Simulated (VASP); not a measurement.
Cr:

```
CELL_PARAMETERS angstrom
1.48273 -4.70351 0.00000
1.48273 4.70351 0.00000
0.00000 0.00000 3.92408
ATOMIC_POSITIONS crystal
Cr 0.09800 0.90200 0.91000
Cr 0.59800 0.40200 0.59000
Cr 0.90200 0.09800 0.09000
Cr 0.40200 0.59800 0.41000
```

| Item | Value |
| --- | --- |
| Program | VASP 6.6.1 |
| Task | relaxation of cell and atoms |
| Functional | PBEsol |
| Potentials or basis | VASP PAW PBE potentials, release 64 (Cr_pv) |
| Cutoff | 600 eV |
| k mesh | 6 × 6 × 4 |
| Occupations | gaussian, width 0.1 eV |
| Spin | no spin polarisation |

At the start: pressure 29.7 GPa; volume 13.68 Å³/atom.

**Question.** How do energy, volume and symmetry change on relaxing?

**Answer.** Over 17 steps the energy falls by 1609.3 meV/atom and the volume is 11.58 Å³/atom (-15.4 %); space group Cmce (No. 64, to 0.1 Å) before, Fmmm (No. 69, to 0.1 Å).

Step by step:
```csv
step,energy change (eV),largest force (eV/Å),pressure (GPa),volume (Å³)
1,0.0000,7.1717,29.67,54.73
2,-0.1988,0.6799,-40.12,77.34
3,-3.0152,1.4941,-23.59,64.25
4,-3.0454,1.8778,-20.81,63.34
5,-5.4596,1.3157,-17.68,52.84
6,-6.0366,0.5772,19.49,43.51
7,-6.1909,0.8279,-2.70,47.23
8,-6.2236,0.7500,2.22,46.18
9,-6.2237,0.6978,4.55,45.73
10,-6.3535,0.6800,6.39,45.44
11,-6.3845,0.3872,4.88,45.55
12,-6.4013,0.1136,-7.07,47.75
13,-6.4238,0.1032,-2.25,46.78
14,-6.4354,0.0530,0.36,46.25
15,-6.4356,0.0406,0.04,46.32
16,-6.4369,0.0096,0.10,46.31
17,-6.4371,0.0197,0.14,46.30
```

Final structure:
```xyz
4
Lattice="1.3695 -4.3434 0.0000 1.3695 4.3434 0.0000 0.0000 0.0000 3.8922" Properties=species:S:1:pos:R:3 pbc="T T T"
Cr    1.3695    3.2019    0.0002
Cr    1.3695   -1.1415    1.9459
Cr    1.3695   -3.2019    3.8920
Cr    1.3695    1.1415    1.9464
```

Caveat: the k points lie up to 0.40 Å⁻¹ apart in the final cell, too coarse for converged energies and pressures of a metal; the volume moved by over 15 % at a fixed basis, so the end points are rough; the PAW data sets were made with another functional, which shifts forces and pressure a little; the run has no spin polarisation.

The PBEsol cell relaxation behind this (4 atoms in its input) took 15 min of wall time on one MPI rank of AMD EPYC 7R13 (Zen 3). Command: `mpirun -np 1 vasp_std > vasp.out`. The host was shared with other jobs.
